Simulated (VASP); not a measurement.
Set up this calculation in VASP 6.6.1, as the native input.

- Task: single point
- Functional: r2SCANh
- Potentials or basis: VASP PAW PBE potentials, release 64 (Zn, S)
- Cutoff: 440 eV
- k mesh: 1 × 1 × 1
- Occupations: fermi-dirac, width 0.01 eV
- Spin: no spin polarisation
- Dipole correction: no
- Grid for exact exchange (PRECFOCK): Fast
- Further INCAR settings: LREAL = Auto; ALGO = Normal; EDIFF = 1e-06; NBANDS = 162
- Share of exact exchange: 0.1

System: Zn16S15 (a cell with a defect).

```xyz
31
Lattice="-5.4437 5.4437 -5.4437 5.4437 5.4437 5.4437 5.4437 -5.4437 -5.4437" Properties=species:S:1:pos:R:3 pbc="T T T"
Zn    0.0107    0.0535    0.2468
Zn    5.4707   -2.9540   -2.7750
Zn    5.3562   -0.0060   -0.1424
Zn    5.3542    2.8610    2.7285
Zn    2.7450   -2.7363   -5.4373
Zn    2.6647    0.0104   -2.7319
Zn    2.7422    2.7479   -0.0341
Zn    2.6647    5.4558    2.7106
Zn    0.0276   -0.0319   -5.6978
Zn   -0.0877    2.6015   -2.7501
Zn   -0.0899    5.4724    0.1171
Zn    5.4553    2.9906   -2.6901
Zn   -2.6239    2.6559   -5.5314
Zn   -2.5771    5.4495   -2.7377
Zn    2.8172    2.8057   -5.3816
Zn    2.2267    5.4527   -2.7356
S     4.4678   -5.4378   -2.7425
S     4.0961   -1.4514   -1.5370
S     4.1263    1.4311    1.2883
S     4.0937    4.2562    4.1705
S     1.3431   -1.3670   -4.1548
S     1.3371    1.3802   -1.3095
S     1.3425    4.0332    1.3337
S     6.7814    1.4348   -1.3629
S    -1.3475    1.2063   -4.1954
S    -1.3176    4.0318   -1.3125
S     4.0938    1.4708   -3.9308
S    -3.8591    4.0585   -4.1290
S     1.5833    1.3998   -6.7875
S     1.1737    4.0336   -4.1539
S     1.1760    6.8710   -1.3163
```

The input as run:

POSCAR

```
Zn16S15
1.0
   -5.4436607500      5.4436607500     -5.4436607500
    5.4436607500      5.4436607500      5.4436607500
    5.4436607500     -5.4436607500     -5.4436607500
Zn S
16 15
Direct
   -0.0177589800      0.0058915200     -0.0216884300
   -0.0164397100      0.2311582200      0.7573654400
    0.0125301900      0.4914155000      0.5050506000
    0.0121676900      0.7545643800      0.2411679400
    0.2480856200      0.0007966100      0.7515410100
    0.2518764400      0.2457076000      0.4956815700
    0.2555274400      0.5042710000      0.2550015900
    0.2521429900      0.7458660400     -0.0042119100
    0.5204111100     -0.0003902000      0.5258771700
    0.4915412300      0.2308877300      0.2445345300
    0.4918865400      0.4943824800     -0.0190168400
    0.5217712300      0.7757536500      0.7481499400
    0.7519979300      0.0029342100      0.2670467600
    0.7519911100      0.2638278900      0.0147512100
    0.7520004800      0.5164543200      0.7530564000
    0.7520950300      0.7053577000      0.4557839300
   -0.2475647300     -0.0890889000      0.6622666400
    0.0078640900      0.2429208600      0.5174029800
    0.0131185800      0.5104497100      0.2606696700
    0.0078777500      0.7669433200     -0.0070481600
    0.2560619000     -0.0021874400      0.5049841200
    0.2470440800      0.2495829700      0.2430914700
    0.2479412800      0.4937504700      0.0008011400
    0.2569772600      0.7546589600      0.7480551200
    0.4961455500     -0.0129634000      0.2615821000
    0.4908719600      0.2493022200     -0.0004685900
    0.4961342200      0.5111106000      0.7370556100
    0.7520216200      0.0183189200      0.0247943600
    0.7520023200      0.2740004600      0.7688545200
    0.7520155900      0.4782901000      0.4893403400
    0.7520025000      0.7391215900      0.2289199300
```

INCAR.step1

```
SYSTEM = Zn16S15
ALGO = Normal ; EDIFF = 1E-5
ENCUT = 440 ; GGA = PE
GGA_COMPAT = .FALSE. ; ISIF = 2
ISMEAR = -1 ; LASPH = .TRUE.
LCHARG = .FALSE. ; LREAL = Auto
LWAVE = .TRUE. ; NBANDS = 162
NELM = 120 ; PREC = Accurate
SIGMA = 0.01
```

INCAR.step2

```
SYSTEM = Zn16S15
AEXX = 0.1 ; ALGO = Normal
EDIFF = 1E-6 ; ENCUT = 440
GGA_COMPAT = .FALSE. ; ISIF = 2
ISMEAR = -1 ; ISTART = 1
LASPH = .TRUE. ; LCHARG = .FALSE.
LHFCALC = .TRUE. ; LMIXTAU = .TRUE.
LREAL = Auto ; LWAVE = .FALSE.
METAGGA = R2SCAN ; NBANDS = 162
NELM = 120 ; PREC = Accurate
PRECFOCK = Fast ; SIGMA = 0.01
```

KPOINTS

```
k-points
0
G
  1 1 1
  0 0 0
```

Potentials or basis: VASP PAW PBE potentials, release 64 (Zn, S).

Command:

```sh
$ cat potpaw_PBE.64/Zn/POTCAR potpaw_PBE.64/S/POTCAR > POTCAR
$ cp INCAR.step1 INCAR
$ mpirun -np 1 vasp_gam > vasp.out
$ cp INCAR.step2 INCAR
$ mpirun -np 1 vasp_gam > vasp.out
```

It gave:

The pressure is -2.6 GPa, the largest force is 0.130 eV/Å and the band gap on the k mesh is 2.29 eV.

Caveat: the k points lie up to 0.82 Å⁻¹ apart; the PAW data sets were made with another functional, which shifts forces and pressure a little.

Run time: 34 min on 1 thread of AMD EPYC 7R13 Processor (Zen 3), with other jobs on the host, peak memory 0.78 GiB.
